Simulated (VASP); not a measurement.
# GaO2 (Pnnm) in VASP: single point with PBE

Aim: the single point of GaO2 with PBE.

Program: VASP 6.6.1. These are calculated values, not measurements. Logs are shortened: lines on timing, memory, paths and dates and some standing lists are left out, and cuts for length are marked.

## 1. The cell of the first run

The typed cell holds 6 atoms: a = 4.616 Å, b = 4.618 Å, c = 3.050 Å, α = 90.00°, β = 90.00°, γ = 90.00°.

## 2. Single point, PBE, collinear spin, ferromagnetic start

The input, INCAR:

```
SYSTEM = GaO2
PREC = Accurate ; ENCUT = 520
EDIFF = 1E-7 ; ISMEAR = 0
SIGMA = 0.1 ; LREAL = .FALSE.
LASPH = .TRUE. ; NELM = 150
ALGO = Normal ; ISIF = 2
LWAVE = .FALSE. ; LCHARG = .FALSE.
ISPIN = 2 ; MAGMOM = 0 0 0.45 0.45 0.45 0.45
LORBIT = 11 ; GGA = PE
NBANDS = 38
```

The input, KPOINTS:

```
Automatic mesh
0
G
  6 6 8
  0 0 0
```

The input, POSCAR:

```
GaO2
1.0
    4.6160778400      0.0000000000      0.0000000000
    0.0000000000      4.6182443575      0.0000000000
    0.0000000000      0.0000000000      3.0501017630
Ga O
2 4
Direct
    0.0000000000      0.0000000000      0.5000000000
    0.5000000000      0.5000000000      0.0000000000
    0.3025816699      0.3027110346      0.5000000000
    0.6974183301      0.6972889654      0.5000000000
    0.1974183301      0.8027110346      0.0000000000
    0.8025816699      0.1972889654      0.0000000000
```

Potentials or basis: VASP PAW PBE potentials, release 64 (Ga_d, O).

On the command line:

```
$ cat potpaw_PBE.64/Ga_d/POTCAR potpaw_PBE.64/O/POTCAR > POTCAR
$ mpirun -np 1 vasp_std > vasp.out
```

OUTCAR:

```text
SYSTEM = GaO2
   PREC = Accurate
   ENCUT = 520
   EDIFF = 1E-7
   ISMEAR = 0
   LREAL = .FALSE.
   LASPH = .TRUE.
   NELM = 150
   ISIF = 2
   ISPIN = 2
   LORBIT = 11
   GGA = PE

 ion  position               nearest neighbor table
   1  0.000  0.000  0.500-   3 1.98   4 1.98   5 2.00   6 2.00   5 2.00   6 2.00
   2  0.500  0.500  0.000-   5 1.98   6 1.98   3 2.00   4 2.00   3 2.00   4 2.00
   3  0.303  0.303  0.500-   1 1.98   2 2.00   2 2.00
   4  0.697  0.697  0.500-   1 1.98   2 2.00   2 2.00
   5  0.197  0.803  0.000-   2 1.98   1 2.00   1 2.00
   6  0.803  0.197  0.000-   2 1.98   1 2.00   1 2.00

  LATTYP: Found a simple orthorhombic cell.
 ALAT       =     3.0501017630
 B/A-ratio  =     1.5134176492
 C/A-ratio  =     1.5141279591

  Lattice vectors:

 A1 = (   0.0000000000,   0.0000000000,   3.0501017630)
 A2 = (   4.6160778400,   0.0000000000,   0.0000000000)
 A3 = (   0.0000000000,   4.6182443575,   0.0000000000)

Analysis of symmetry for initial positions (statically):
=====================================================================
 Subroutine PRICEL returns:
 Original cell was already a primitive cell.

 Routine SETGRP: Setting up the symmetry group for a
 simple orthorhombic supercell.

 Subroutine GETGRP returns: Found  8 space group operations
 (whereof  4 operations were pure point group operations)
 out of a pool of  8 trial point group operations.

The static configuration has the point symmetry C_2h.
 The point group associated with its full space group is D_2h.

Analysis of symmetry for dynamics (positions and initial velocities):
=====================================================================
 Subroutine PRICEL returns:
 Original cell was already a primitive cell.

 Routine SETGRP: Setting up the symmetry group for a
 simple orthorhombic supercell.

 Subroutine GETGRP returns: Found  8 space group operations
 (whereof  4 operations were pure point group operations)
 out of a pool of  8 trial point group operations.

The dynamic configuration has the point symmetry C_2h.
 The point group associated with its full space group is D_2h.

Analysis of structural, dynamic, and magnetic symmetry:
=====================================================================
 Subroutine PRICEL returns:
 Original cell was already a primitive cell.

 Routine SETGRP: Setting up the symmetry group for a
 simple orthorhombic supercell.

 Subroutine GETGRP returns: Found  8 space group operations
 (whereof  4 operations were pure point group operations)
 out of a pool of  8 trial point group operations.

The overall configuration has the point symmetry C_2h.
 The point group associated with its full space group is D_2h.

 Subroutine INISYM returns: Found  8 space group operations
 (whereof  4 operations are pure point group operations),
 and found     1 'primitive' translations

----------------------------------------------------------------------------------------

                                     Primitive cell

  volume of cell :      65.0226

  direct lattice vectors                    reciprocal lattice vectors
     4.616077840  0.000000000  0.000000000     0.216634129  0.000000000  0.000000000
     0.000000000  4.618244358  0.000000000     0.000000000  0.216532501  0.000000000
     0.000000000  0.000000000  3.050101763     0.000000000  0.000000000  0.327857914

  length of vectors
     4.616077840  4.618244358  3.050101763     0.216634129  0.216532501  0.327857914

  position of ions in fractional coordinates (direct lattice)
     0.000000000  0.000000000  0.500000000
     0.500000000  0.500000000  0.000000000
     0.302581670  0.302711035  0.500000000
     0.697418330  0.697288965  0.500000000
     0.197418330  0.802711035  0.000000000
     0.802581670  0.197288965  0.000000000

  ion indices of the primitive-cell ions
   primitive index   ion index
                 1           1
                 2           2
                 3           3
                 4           4
                 5           5
                 6           6

[... 32 lines left out ...]
  0.000000  0.166667  0.000000      2.000000
  0.166667  0.166667  0.000000      4.000000
[... 16 lines left out ...]
  0.333333  0.166667  0.125000      8.000000
  0.500000  0.166667  0.125000      4.000000
 [... further k-points ...]
   k-points           NKPTS =     80   k-points in BZ     NKDIM =     80   number of bands    NBANDS=     38
   number of dos      NEDOS =    301   number of ions     NIONS =      6
   total plane-waves  NPLWV =  31104
   dimension x,y,z NGX =    36 NGY =   36 NGZ =   24
   dimension x,y,z NGXF=    72 NGYF=   72 NGZF=   48
   ions per type =               2   4
   NGX,Y,Z   is equivalent  to a cutoff of  12.97, 12.96, 13.08 a.u.
   NGXF,Y,Z  is equivalent  to a cutoff of  25.93, 25.92, 26.16 a.u.
 SYSTEM =  GaO2
   PREC   = accura    normal or accurate (medium, high low for compatibility)
   ISTART =      0    job   : 0-new  1-cont  2-samecut
   ICHARG =      2    charge: 1-file 2-atom 10-const
   ISPIN  =      2    spin polarized calculation?
   LNONCOLLINEAR =      F non collinear calculations
   LSORBIT =      F    spin-orbit coupling
   LASPH  =      T    aspherical Exc in radial PAW
   ENCUT  =  520.0 eV  38.22 Ry    6.18 a.u.   8.58  8.59  5.67*2*pi/ulx,y,z
   NELM   =    150;   NELMIN=  2; NELMDL= -5     # of ELM steps
   EDIFF  = 0.1E-06   stopping-criterion for ELM
   LREAL  =      F    real-space projection
   EDIFFG = 0.1E-05   stopping-criterion for IOM
   NSW    =      0    number of steps for IOM
   IBRION =     -1    ionic relax: 0-MD 1-quasi-New 2-CG
   NFREE  =      0    steps in history (QN), initial steepest desc. (CG)
   ISIF   =      2    stress and relaxation
   ISYM   =      2    0-nonsym 1-usesym 2-fastsym
   POTIM  = 0.5000    time-step for ionic-motion
   TEBEG  =    0.0;   TEEND  =   0.0 temperature during run
   PSTRESS=    0.0 pullay stress
   NELECT =      50.0000    total number of electrons
   NUPDOWN=      -1.0000    fix difference up-down
   EMIN   =  10.00;   EMAX   =-10.00  energy-range for DOS
   EFERMI =   0.00;   METHOD = LEGACY
   ISMEAR =     0;   SIGMA  =   0.10  broadening in eV -4-tet -1-fermi 0-gaus
   EFERMI_NEDOS =   21; number of points for ismear=-14 and -15
   IALGO  =     38    algorithm
   IMIX   =      4    mixing-type and parameters
     AMIX     =   0.40;   BMIX     =  1.00
     AMIX_MAG =   1.60;   BMIX_MAG =  1.00
  volume/ion in A,a.u.               =      10.84        73.13
  Fermi-wavevector in a.u.,A,eV,Ry     =   1.499835  2.834276 30.606359  2.249504
  Thomas-Fermi vector in A             =   2.611413
   LORBIT       =     11    0 simple, 1 ext, 2 COOP (PROOUT), +10 PAW based schemes
   GGA     = PE    functional components
   LHFCALC =     F    Hartree Fock is set to
   AEXX    =    0.0000 exact exchange contribution
   IVDW    =     0    specifies the selected vdW correction
   LEPSILON=     F    determine dielectric tensor
   LRPA    =     F    only Hartree local field effects (RPA)
 spin polarized calculation
 Gauss-broadening in eV      SIGMA  =   0.10
  energy-cutoff  :      520.00
  volume of cell :       65.02
 maximum number of plane-waves:      1772
 NGX is ok and might be reduce to    36
   NGX = 17   NGY = 17   NGZ = 11

 number of electron      50.0000028 magnetization       2.0000001

 Free energy of the ion-electron system (eV)
  ---------------------------------------------------
  ext. energy  EPLUGINS =         0.00000000
  ---------------------------------------------------
  free energy    TOTEN  =       -32.46778447 eV

  energy without entropy =      -32.44805062  energy(sigma->0) =      -32.45791754

 E-fermi :   2.5704     XC(G=0): -11.2022

 val. band max:        2.5698635608   @ k =   0.3333   0.0000   0.5000
 cond. band min:       2.5774651168   @ k =   0.1667   0.1667   0.1250
 fundamental gap:      0.0076015561
 Fermi energy:         2.5703898842

 spin component 1

 k-point     1 :       0.0000    0.0000    0.0000
  band No.  band energies     occupation
      1     -16.3396      1.00000
      2     -14.7080      1.00000
      3     -14.4555      1.00000
      4     -14.4539      1.00000
      5     -10.1380      1.00000
      6      -9.9150      1.00000
[... 949 lines left out ...]
     36      16.9503      0.00000
     37      18.5082      0.00000

 [... further k-points ...]

 spin component 2

 k-point     1 :       0.0000    0.0000    0.0000
  band No.  band energies     occupation
      1     -15.6938      1.00000
      2     -14.0399      1.00000
      3     -13.6781      1.00000
      4     -13.6765      1.00000
      5     -10.1159      1.00000
      6      -9.9116      1.00000
[... 949 lines left out ...]
     36      17.0870      0.00000
     37      18.5933      0.00000

 [... further k-points ...]

 [bands above 37 left out]

------------------------ aborting loop because EDIFF is reached ----------------------------------------

  FORCE on cell =-STRESS in cart. coord.  units (eV):
  Direction    XX          YY          ZZ          XY          YZ          ZX
  --------------------------------------------------------------------------------------
  -------------------------------------------------------------------------------------
  Total        0.2953863      0.2961835      0.3741056     -0.0000000      0.0000000      0.0000000
  in kB        7.2784104      7.2980536      9.2180784     -0.0000000      0.0000000      0.0000000
  external PRESSURE =       7.9315142 kB  Pullay stress =       0.0000000 kB

 VOLUME and BASIS-vectors are now :
 -----------------------------------------------------------------------------
  energy-cutoff  :      520.00
  volume of cell :       65.02
      direct lattice vectors                 reciprocal lattice vectors
     4.616077840  0.000000000  0.000000000     0.216634129  0.000000000  0.000000000
     0.000000000  4.618244358  0.000000000     0.000000000  0.216532501  0.000000000
     0.000000000  0.000000000  3.050101763     0.000000000  0.000000000  0.327857914

 POSITION                                       TOTAL-FORCE (eV/Angst)
 -----------------------------------------------------------------------------------
      0.00000      0.00000      1.52505        -0.000000      0.000000      0.000000
      2.30804      2.30912      0.00000        -0.000000      0.000000      0.000000
      1.39674      1.39799      1.52505        -0.001903     -0.001361      0.000000
      3.21934      3.22025      1.52505         0.001903      0.001361     -0.000000
      0.91130      3.70712      0.00000         0.001903     -0.001361     -0.000000
      3.70478      0.91113      0.00000        -0.001903      0.001361      0.000000
 -----------------------------------------------------------------------------------
    total drift:                                0.000000      0.000000     -0.000000

  FREE ENERGIE OF THE ION-ELECTRON SYSTEM (eV)
  ---------------------------------------------------
  free  energy   TOTEN  =       -32.4677844678 eV

  energy  without entropy=      -32.4480506155  energy(sigma->0) =      -32.45791754

 total charge

# of ion       s       p       d       tot
------------------------------------------
    1        0.653   0.715  10.243  11.612
    2        0.653   0.715  10.243  11.612
    3        1.576   3.370   0.000   4.946
    4        1.576   3.370   0.000   4.946
    5        1.576   3.370   0.000   4.946
    6        1.576   3.370   0.000   4.946
--------------------------------------------------
tot          7.610  14.911  20.487  43.008

 magnetization (x)

# of ion       s       p       d       tot
------------------------------------------
    1       -0.016  -0.020   0.009  -0.026
    2       -0.016  -0.020   0.009  -0.026
    3        0.005   0.422   0.000   0.427
    4        0.005   0.422   0.000   0.427
    5        0.005   0.422   0.000   0.427
    6        0.005   0.422   0.000   0.427
--------------------------------------------------
tot         -0.010   1.648   0.018   1.656
```

Wall time 2.3 min (1 thread of Intel Xeon 6975P-C (Granite Rapids), shared host); peak memory 0.37 GiB.

Results:

| Item | Value |
| --- | --- |
| Free energy | -32.4678 eV |
| Pressure | 0.8 GPa |
| Band gap on the k mesh | zero (filled and empty bands overlap) |
| Net moment | 2.00 μB per cell |
| Site moments | Ga -0.03; O +0.43 μB |
| Valence electrons inside the program's atomic spheres | Ga 11.61; O 4.95 |

Forces on the atoms (eV/Å):
```
Ga   0.000  0.000  0.000
Ga   0.000  0.000  0.000
O   -0.002 -0.001  0.000
O    0.002  0.001  0.000
O    0.002 -0.001  0.000
O   -0.002  0.001  0.000
```

Stress tensor (GPa, compression positive):
```
0.73 0.00 0.00
0.00 0.73 0.00
0.00 0.00 0.92
```

Levels at points of the mesh, in eV from the Fermi level:
Spin up:
```csv
k point,band 23,band 24,band 25,band 26,band 27,band 28,band 29,band 30
"(0.00, 0.00, 0.00)",-0.81,-0.76,-0.76,-0.48,3.31,7.98,8.55,8.56
"(0.50, 0.00, 0.00)",-0.74,-0.74,-0.70,-0.70,6.12,6.12,9.21,9.21
"(0.00, 0.50, 0.00)",-0.74,-0.74,-0.70,-0.70,6.12,6.12,9.21,9.21
"(0.50, 0.50, 0.00)",-1.41,-1.41,-0.89,-0.89,6.59,6.59,9.33,9.33
"(0.00, 0.00, 0.50)",-2.05,-2.05,-1.64,-1.64,7.73,7.73,11.58,11.58
"(0.50, 0.00, 0.50)",-1.35,-1.35,-0.51,-0.51,7.87,7.87,10.04,10.04
"(0.00, 0.50, 0.50)",-1.35,-1.35,-0.51,-0.51,7.87,7.87,10.04,10.04
"(0.50, 0.50, 0.50)",-1.28,-1.28,-1.03,-1.03,6.47,6.47,10.86,10.86
```
Spin down:
```csv
k point,band 20,band 21,band 22,band 23,band 24,band 25,band 26,band 27,band 28,band 29
"(0.00, 0.00, 0.00)",-0.97,-0.69,-0.38,-0.38,0.39,0.39,1.05,3.57,8.14,8.67
"(0.50, 0.00, 0.00)",-1.89,-1.10,-1.10,-0.26,-0.26,0.47,0.47,6.47,6.47,9.38
"(0.00, 0.50, 0.00)",-1.89,-1.10,-1.10,-0.25,-0.25,0.47,0.47,6.47,6.47,9.38
"(0.50, 0.50, 0.00)",-1.74,-0.93,-0.93,-0.46,-0.46,-0.03,-0.03,6.86,6.86,9.76
"(0.00, 0.00, 0.50)",-2.74,-1.64,-1.64,-0.76,-0.76,-0.30,-0.30,7.97,7.97,11.80
"(0.50, 0.00, 0.50)",-3.11,-0.88,-0.88,-0.07,-0.07,0.18,0.18,8.12,8.12,10.20
"(0.00, 0.50, 0.50)",-3.11,-0.88,-0.88,-0.07,-0.07,0.18,0.18,8.11,8.11,10.20
"(0.50, 0.50, 0.50)",-1.55,-1.28,-1.28,0.11,0.11,0.15,0.15,6.63,6.63,11.04
```
